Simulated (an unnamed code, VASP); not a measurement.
**ZnS: VASP beside the unnamed code**

INCAR

```
ALGO = Normal ; EDIFF = 1E-6
ENCUT = 520 ; GGA = PE
ISIF = 2 ; ISMEAR = 0
LASPH = T ; LCHARG = T
LELF = T ; LREAL = F
LVHAR = T ; LWAVE = F
NBANDS = 16 ; NELM = 60
PREC = Accurate ; SIGMA = 0.01
```

KPOINTS

```
k-points
0
Gamma
  10 10 10
```

POSCAR

```
ZnS
1.0
    0.0000000000      2.7397227431      2.7397227431
    2.7397227431      0.0000000000      2.7397227431
    2.7397227431      2.7397227431      0.0000000000
Zn S
1 1
Direct
    0.0000000000      0.0000000000      0.0000000000
    0.7500000000      0.7500000000      0.7500000000
```

Input for the unnamed code:

```yaml
crystal:
  lattice:
    - [0.0, 2.7397227431, 2.7397227431]
    - [2.7397227431, 0.0, 2.7397227431]
    - [2.7397227431, 2.7397227431, 0.0]
  atoms:
    - { symbol: Zn, position: [0.0, 0.0, 0.0] }
    - { symbol: S, position: [0.75, 0.75, 0.75] }
basis:
  ecutwfc: 420
kpoints:
  mp_grid: { grid: [10, 10, 10] }
hamiltonian:
  xc: pbe
scf:
  occupations: { method: fixed }
output:
  forces: true
  stress: true
  eigenvalues: true
```

Alike in both runs: task single point; functional PBE; k mesh 10 × 10 × 10; no spin polarisation.

|  | VASP | unnamed code |
| --- | --- | --- |
| version | VASP 6.6.1 | unnamed code |
| potentials or method | VASP PAW PBE potentials, release 64 (Zn, S) | scalar-relativistic, plane waves, PAW |
| plane-wave cutoff (eV) | 520 | 420 |
| occupations | gaussian, width 0.01 eV | fixed |
| valence electrons in the cell | 18 | 18 |

```tsv
	VASP	unnamed code	unnamed code less VASP
gap on the k mesh at the Fermi level (eV)	1.93	1.93	-0.003
least direct gap on the mesh (eV)	1.93	1.93	-0.003
pressure (GPa)	-1.2	-1.3	-0.13
```

Time and hardware:

- unnamed code: 0.96 s of wall time on 1 thread of an AMD EPYC 9R45 (Zen 5), started by `dft run input.yaml --threads 1 --pin off --max-ram 3072MiB --backend cpu --events-out ev --progress --plain --runs-dir out`.

Each run was timed once on a host shared with other jobs, which can slow it. A run may also have computed things that aren't shown. The unnamed code was a development build.
